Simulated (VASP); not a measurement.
A run of VASP 6.6.1 is set up as follows.

The input INCAR:

```
PREC = Accurate ; ENCUT = 400
EDIFF = 1E-6 ; ISMEAR = 0
SIGMA = 0.03 ; LREAL = F
LASPH = T ; NELM = 120
ALGO = Normal ; ISIF = 2
LWAVE = F ; LCHARG = F
GGA = PE ; NBANDS = 46
GGA_COMPAT = F
```

Contents of KPOINTS:

```
Automatic mesh
0
Gamma
  6 4 4
```

POSCAR

```
InGaSbP
1.0
    4.3941958060      0.0000000000      0.0000000000
    0.0000000000      6.2143313058      0.0000000000
    0.0000000000      0.0000000000      8.4784840319
Ga Sb In P
2 2 2 2
Direct
    0.0000000000     -0.0246005298     -0.0096015926
    0.5000000000      0.4753994702      0.2680278166
    0.5000000000      0.2298431110      0.0060335377
    0.0000000000      0.7298431110      0.2523926862
    0.0000000000      0.0284475649      0.5122844005
    0.5000000000      0.5284475649      0.7461418235
    0.5000000000      0.2663098539      0.5053248637
    0.0000000000      0.7663098539      0.7531013603
```

Potentials or basis: VASP PAW PBE potentials, release 64 (Ga_d, Sb, In_d, P).

Run with:

```sh
$ cat potpaw_PBE.64/Ga_d/POTCAR potpaw_PBE.64/Sb/POTCAR potpaw_PBE.64/In_d/POTCAR potpaw_PBE.64/P/POTCAR > POTCAR
$ mpirun -np 1 vasp_std > vasp.out
```

Question: Predict the pressure.

Answer: -1.5 GPa.

Question: What does it give for the largest force?

Answer: 0.019 eV/Å.

Forces in eV/Å, atoms in the order of the input:
```
Ga   0.000  0.005 -0.018
Ga   0.000  0.005  0.018
Sb   0.000 -0.010 -0.012
Sb   0.000 -0.010  0.012
In   0.000  0.002 -0.004
In   0.000  0.002  0.004
P    0.000  0.003  0.002
P    0.000  0.003 -0.002
```

The PBE single point behind this (8 atoms in its input) took 8.7 min on one MPI rank of Intel Xeon 8259CL. The host was shared with other jobs, which can slow a run.
